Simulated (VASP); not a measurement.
# CrSiS (P3m1) in VASP: single point with PBE

Aim: the single point of CrSiS with PBE.

Everything below comes from runs of VASP 6.6.1. Logs are shortened: lines on timing, memory, paths and dates and some standing lists are left out, and cuts for length are marked.

### 1 The cell of the first run

Symmetry: P3m1, No. 156, trigonal system. Conventional cell: a = 2.989 Å, b = 2.989 Å, c = 5.166 Å, α = 90.00°, β = 90.00°, γ = 120.00°. Within 3.0 Å of Cr (site symmetry 3m) lie 3 S at 2.28 Å and 3 Si at 2.43 Å and 6 Cr at 2.99 Å. Si (site symmetry 3m) has 3 Cr at 2.43 Å and 3 S at 2.61 Å and 6 Si at 2.99 Å within 3.2 Å. Within 3.0 Å of S (site symmetry 3m) lie 3 Cr at 2.28 Å and 3 Si at 2.61 Å and 6 S at 2.99 Å.

The cell was generated, and may not be a known phase.

### 2 Single point, PBE, collinear spin, ferromagnetic start

File INCAR:

```
PREC     = Accurate       # precision mode
ENCUT    = 500            # plane-wave cutoff, eV
EDIFF    = 1E-6           # SCF threshold, eV
ISMEAR   = 0              # smearing method
SIGMA    = 0.1            # smearing width, eV
LREAL    = False          # projectors in reciprocal space
LASPH    = True           # aspherical terms in the spheres
NELM     = 200            # most SCF steps
ALGO     = Normal         # electronic algorithm
ISIF     = 2              # what is computed and relaxed
LWAVE    = False          # write WAVECAR
LCHARG   = False          # write CHGCAR
ISPIN    = 2              # spin polarisation
MAGMOM   = 3 0 0          # initial moments
LORBIT   = 11             # projections on sites
LMAXMIX  = 4              # l up to which the mixer works
GGA      = PE             # functional
NBANDS   = 22             # bands
GGA_COMPAT= False
```

File KPOINTS:

```
regular mesh
0
Gamma
  6 6 4
```

File POSCAR:

```
CrSiS
1.0
    2.9892790988      0.0000000000      0.0000000000
   -1.4946395494      2.5887916385      0.0000000000
    0.0000000000      0.0000000000      5.1655837620
Cr Si S
1 1 1
Direct
    0.3333333333      0.6666666667      0.0145011635
    0.0000000000      0.0000000000      0.6827818263
    0.6666666667      0.3333333333      0.3027160002
```

Potentials or basis: VASP PAW PBE potentials, release 64 (Cr_pv, Si, S).

The run is started by

```console
> cat potpaw_PBE.64/Cr_pv/POTCAR potpaw_PBE.64/Si/POTCAR potpaw_PBE.64/S/POTCAR > POTCAR
> mpirun -np 1 vasp_std > vasp.out
```

OUTCAR:

```text
PREC = Accurate
   ENCUT = 500
   EDIFF = 1E-6
   ISMEAR = 0
   LREAL = False
   LASPH = True
   NELM = 200
   ISIF = 2
   ISPIN = 2
   LORBIT = 11
   GGA = PE

 ion  position               nearest neighbor table
   1  0.333  0.667  0.015-   3 2.28   3 2.28   3 2.28   2 2.43   2 2.43   2 2.43
   2  0.000  0.000  0.683-   1 2.43   1 2.43   1 2.43   3 2.61   3 2.61   3 2.61
   3  0.667  0.333  0.303-   1 2.28   1 2.28   1 2.28   2 2.61   2 2.61   2 2.61

  LATTYP: Found a hexagonal cell.
 ALAT       =     2.9892790988
 C/A-ratio  =     1.7280366240

  Lattice vectors:

 A1 = (   2.9892790988,   0.0000000000,   0.0000000000)
 A2 = (  -1.4946395494,   2.5887916385,   0.0000000000)
 A3 = (   0.0000000000,   0.0000000000,   5.1655837620)

Analysis of symmetry for initial positions (statically):
=====================================================================
 Subroutine PRICEL returns:
 Original cell was already a primitive cell.

 Routine SETGRP: Setting up the symmetry group for a
 hexagonal supercell.

 Subroutine GETGRP returns: Found  6 space group operations
 (whereof  6 operations were pure point group operations)
 out of a pool of 24 trial point group operations.

The static configuration has the point symmetry C_3v.

Analysis of symmetry for dynamics (positions and initial velocities):
=====================================================================
 Subroutine PRICEL returns:
 Original cell was already a primitive cell.

 Routine SETGRP: Setting up the symmetry group for a
 hexagonal supercell.

 Subroutine GETGRP returns: Found  6 space group operations
 (whereof  6 operations were pure point group operations)
 out of a pool of 24 trial point group operations.

The dynamic configuration has the point symmetry C_3v.

Analysis of structural, dynamic, and magnetic symmetry:
=====================================================================
 Subroutine PRICEL returns:
 Original cell was already a primitive cell.

 Routine SETGRP: Setting up the symmetry group for a
 hexagonal supercell.

 Subroutine GETGRP returns: Found  6 space group operations
 (whereof  6 operations were pure point group operations)
 out of a pool of 24 trial point group operations.

The overall configuration has the point symmetry C_3v.

 Subroutine INISYM returns: Found  6 space group operations
 (whereof  6 operations are pure point group operations),
 and found     1 'primitive' translations

----------------------------------------------------------------------------------------

                                     Primitive cell

  volume of cell :      39.9745

  direct lattice vectors                    reciprocal lattice vectors
     2.989279099  0.000000000  0.000000000     0.334528817  0.193140302  0.000000000
    -1.494639549  2.588791639  0.000000000     0.000000000  0.386280605  0.000000000
     0.000000000  0.000000000  5.165583762     0.000000000  0.000000000  0.193588962

  length of vectors
     2.989279099  2.989279099  5.165583762     0.386280605  0.386280605  0.193588962

  position of ions in fractional coordinates (direct lattice)
     0.333333333  0.666666667  0.014501164
     0.000000000  0.000000000  0.682781826
     0.666666667  0.333333333  0.302716000

  ion indices of the primitive-cell ions
   primitive index   ion index
                 1           1
                 2           2
                 3           3

----------------------------------------------------------------------------------------

 KPOINTS: regular mesh

Automatic generation of k-mesh.
 Grid dimensions read from file:
 generate k-points for:    6    6    4

 Generating k-lattice:

  Cartesian coordinates                     Fractional coordinates (reciprocal lattice)
     0.055754803  0.032190050  0.000000000     0.166666667  0.000000000  0.000000000
     0.000000000  0.064380101  0.000000000     0.000000000  0.166666667  0.000000000
     0.000000000  0.000000000  0.048397241     0.000000000  0.000000000  0.250000000

  Length of vectors
     0.064380101  0.064380101  0.048397241

  Shift w.r.t. Gamma in fractional coordinates (k-lattice)
     0.000000000  0.000000000  0.000000000

 Subroutine IBZKPT returns following result:
 ===========================================

 Found     24 irreducible k-points:

 Following reciprocal coordinates:
            Coordinates               Weight
  0.000000  0.000000  0.000000      1.000000
  0.166667 -0.000000  0.000000      6.000000
  0.333333  0.000000  0.000000      6.000000
  0.500000  0.000000  0.000000      3.000000
  0.166667  0.166667  0.000000      6.000000
  0.333333  0.166667  0.000000     12.000000
[... 16 lines left out ...]
  0.333333  0.166667  0.500000     12.000000
  0.333333  0.333333  0.500000      2.000000
   k-points           NKPTS =     24   k-points in BZ     NKDIM =     24   number of bands    NBANDS=     22
   number of dos      NEDOS =    301   number of ions     NIONS =      3
   total plane-waves  NPLWV =  23040
   dimension x,y,z NGX =    24 NGY =   24 NGZ =   40
   dimension x,y,z NGXF=    48 NGYF=   48 NGZF=   80
   ions per type =               1   1   1
   NGX,Y,Z   is equivalent  to a cutoff of  13.35, 13.35, 12.87 a.u.
   NGXF,Y,Z  is equivalent  to a cutoff of  26.69, 26.69, 25.75 a.u.
 SYSTEM =  unknown system
   PREC   = accura    normal or accurate (medium, high low for compatibility)
   ISTART =      0    job   : 0-new  1-cont  2-samecut
   ICHARG =      2    charge: 1-file 2-atom 10-const
   ISPIN  =      2    spin polarized calculation?
   LNONCOLLINEAR =      F non collinear calculations
   LSORBIT =      F    spin-orbit coupling
   LASPH  =      T    aspherical Exc in radial PAW
   ENCUT  =  500.0 eV  36.75 Ry    6.06 a.u.   5.45  5.45  9.42*2*pi/ulx,y,z
   NELM   =    200;   NELMIN=  2; NELMDL= -5     # of ELM steps
   EDIFF  = 0.1E-05   stopping-criterion for ELM
   LREAL  =      F    real-space projection
   EDIFFG = 0.1E-04   stopping-criterion for IOM
   NSW    =      0    number of steps for IOM
   IBRION =     -1    ionic relax: 0-MD 1-quasi-New 2-CG
   NFREE  =      0    steps in history (QN), initial steepest desc. (CG)
   ISIF   =      2    stress and relaxation
   ISYM   =      2    0-nonsym 1-usesym 2-fastsym
   POTIM  = 0.5000    time-step for ionic-motion
   TEBEG  =    0.0;   TEEND  =   0.0 temperature during run
   PSTRESS=    0.0 pullay stress
   NELECT =      22.0000    total number of electrons
   NUPDOWN=      -1.0000    fix difference up-down
   EMIN   =  10.00;   EMAX   =-10.00  energy-range for DOS
   EFERMI =   0.00;   METHOD = LEGACY
   ISMEAR =     0;   SIGMA  =   0.10  broadening in eV -4-tet -1-fermi 0-gaus
   EFERMI_NEDOS =   21; number of points for ismear=-14 and -15
   IALGO  =     38    algorithm
   IMIX   =      4    mixing-type and parameters
     AMIX     =   0.40;   BMIX     =  1.00
     AMIX_MAG =   1.60;   BMIX_MAG =  1.00
  volume/ion in A,a.u.               =      13.32        89.92
  Fermi-wavevector in a.u.,A,eV,Ry     =   1.341595  2.535247 24.488812  1.799877
  Thomas-Fermi vector in A             =   2.469816
   LORBIT       =     11    0 simple, 1 ext, 2 COOP (PROOUT), +10 PAW based schemes
   GGA     = PE    functional components
   LHFCALC =     F    Hartree Fock is set to
   AEXX    =    0.0000 exact exchange contribution
   IVDW    =     0    specifies the selected vdW correction
   LEPSILON=     F    determine dielectric tensor
   LRPA    =     F    only Hartree local field effects (RPA)
 spin polarized calculation
 Gauss-broadening in eV      SIGMA  =   0.10
  energy-cutoff  :      500.00
  volume of cell :       39.97
 maximum number of plane-waves:      1045
 NGX is ok and might be reduce to    24
   NGX = 11   NGY = 11   NGZ = 19

 number of electron      21.9999999 magnetization       0.0006241

 Free energy of the ion-electron system (eV)
  ---------------------------------------------------
  ext. energy  EPLUGINS =         0.00000000
  ---------------------------------------------------
  free energy    TOTEN  =       -19.44999642 eV

  energy without entropy =      -19.44052944  energy(sigma->0) =      -19.44526293

 E-fermi :  10.2263     XC(G=0): -12.0218

 val. band max:       10.2044890333   @ k =   0.1667   0.1667   0.2500
 cond. band min:      10.3235433609   @ k =   0.0000   0.3333   0.2500
 fundamental gap:      0.1190543276
 Fermi energy:        10.2263151750

 spin component 1

 k-point     1 :       0.0000    0.0000    0.0000
  band No.  band energies     occupation
      1     -32.8085      1.00000
      2     -32.7483      1.00000
      3     -32.7483      1.00000
      4      -6.1830      1.00000
      5       0.3747      1.00000
      6       2.5997      1.00000
[... 14 lines left out ...]
     21      20.9223      0.00000
     22      23.0627      0.00000
[... 551 lines left out ...]
 k-point    24 :       0.3333    0.3333    0.5000
  band No.  band energies     occupation
      1     -32.8614      1.00000
      2     -32.8563      1.00000
      3     -32.7772      1.00000
      4      -3.0976      1.00000
      5       2.6417      1.00000
      6       4.0538      1.00000
[... 14 lines left out ...]
     21      20.7088      0.00000
     22      22.1857      0.00000
 Fermi energy:        10.2263151750

 spin component 2

 k-point     1 :       0.0000    0.0000    0.0000
  band No.  band energies     occupation
      1     -32.8078      1.00000
      2     -32.7476      1.00000
      3     -32.7476      1.00000
      4      -6.1830      1.00000
      5       0.3746      1.00000
      6       2.5998      1.00000
[... 14 lines left out ...]
     21      20.9225      0.00000
     22      23.0634      0.00000
[... 552 lines left out ...]
  band No.  band energies     occupation
      1     -32.8607      1.00000
      2     -32.8556      1.00000
      3     -32.7766      1.00000
      4      -3.0976      1.00000
      5       2.6417      1.00000
      6       4.0538      1.00000
[... 14 lines left out ...]
     21      20.7090      0.00000
     22      22.1857      0.00000

------------------------ aborting loop because EDIFF is reached ----------------------------------------

  FORCE on cell =-STRESS in cart. coord.  units (eV):
  Direction    XX          YY          ZZ          XY          YZ          ZX
  --------------------------------------------------------------------------------------
  -------------------------------------------------------------------------------------
  Total        0.0090798      0.0090798     -0.1268734      0.0000000     -0.0000000      0.0000000
  in kB        0.3639189      0.3639189     -5.0850860      0.0000000     -0.0000000      0.0000000
  external PRESSURE =      -1.4524161 kB  Pullay stress =       0.0000000 kB

 VOLUME and BASIS-vectors are now :
 -----------------------------------------------------------------------------
  energy-cutoff  :      500.00
  volume of cell :       39.97
      direct lattice vectors                 reciprocal lattice vectors
     2.989279099  0.000000000  0.000000000     0.334528817  0.193140302  0.000000000
    -1.494639549  2.588791639  0.000000000     0.000000000  0.386280605  0.000000000
     0.000000000  0.000000000  5.165583762     0.000000000  0.000000000  0.193588962

 POSITION                                       TOTAL-FORCE (eV/Angst)
 -----------------------------------------------------------------------------------
     -0.00000      1.72586      0.07491         0.000000      0.000000     -0.024994
      0.00000      0.00000      3.52697        -0.000000     -0.000000      0.038418
      1.49464      0.86293      1.56370        -0.000000     -0.000000     -0.013424
 -----------------------------------------------------------------------------------
    total drift:                               -0.000000     -0.000000     -0.000117

  FREE ENERGIE OF THE ION-ELECTRON SYSTEM (eV)
  ---------------------------------------------------
  free  energy   TOTEN  =       -19.4499964248 eV

  energy  without entropy=      -19.4405294396  energy(sigma->0) =      -19.44526293

 total charge

# of ion       s       p       d       tot
------------------------------------------
    1        0.307   6.343   4.382  11.032
    2        0.815   0.762   0.000   1.577
    3        1.350   2.325   0.000   3.675
--------------------------------------------------
tot          2.472   9.429   4.382  16.283

 magnetization (x)

# of ion       s       p       d       tot
------------------------------------------
    1        0.000   0.000   0.001   0.001
    2       -0.000  -0.000   0.000  -0.000
    3       -0.000  -0.000   0.000  -0.000
--------------------------------------------------
tot         -0.000  -0.000   0.001   0.000
```

Run time: 43 s. Hardware: 1 thread of Intel Xeon (Emerald Rapids), shared host; peak memory 0.19 GiB.

What came out:

- Free energy: -19.4500 eV
- Pressure: -0.1 GPa
- Largest force: 0.038 eV/Å
- Band gap on the k mesh: zero (filled and empty bands overlap)
- Net moment: 0.00 μB per cell
- Valence electrons inside the program's atomic spheres: Cr 11.03; Si 1.58; S 3.67

Forces on the atoms (eV/Å):
```
Cr   0.000  0.000 -0.025
Si   0.000  0.000  0.038
S    0.000  0.000 -0.013
```

Levels at points of the mesh, in eV from the Fermi level:
Spin up:
```tsv
k point	band 9	band 10	band 11	band 12	band 13	band 14
(0.00, 0.00, 0.00)	-0.99	-0.27	-0.27	1.60	1.60	3.77
(0.50, 0.00, 0.00)	-3.09	-2.44	-0.16	-0.06	0.97	1.76
(0.00, 0.00, 0.50)	-2.31	-0.33	-0.33	1.44	1.44	2.35
(0.50, 0.00, 0.50)	-3.29	-1.76	0.94	1.04	1.36	1.67
```
Spin down:
| k point | band 9 | band 10 | band 11 | band 12 | band 13 | band 14 |
| --- | --- | --- | --- | --- | --- | --- |
| (0.00, 0.00, 0.00) | -0.99 | -0.27 | -0.27 | 1.60 | 1.60 | 3.77 |
| (0.50, 0.00, 0.00) | -3.09 | -2.44 | -0.16 | -0.06 | 0.97 | 1.76 |
| (0.00, 0.00, 0.50) | -2.31 | -0.33 | -0.33 | 1.44 | 1.44 | 2.35 |
| (0.50, 0.00, 0.50) | -3.29 | -1.76 | 0.94 | 1.04 | 1.36 | 1.67 |

Caveat: the k points lie up to 0.40 Å⁻¹ apart, too coarse for converged energies and pressures of a metal; the moments typed at the start vanished in this run. With open d or f shells a metallic result of PBE can be an artefact of self-interaction; +U or a hybrid may open a gap.

The gap in the log of VASP goes by the Fermi energy; the results here count the filled bands.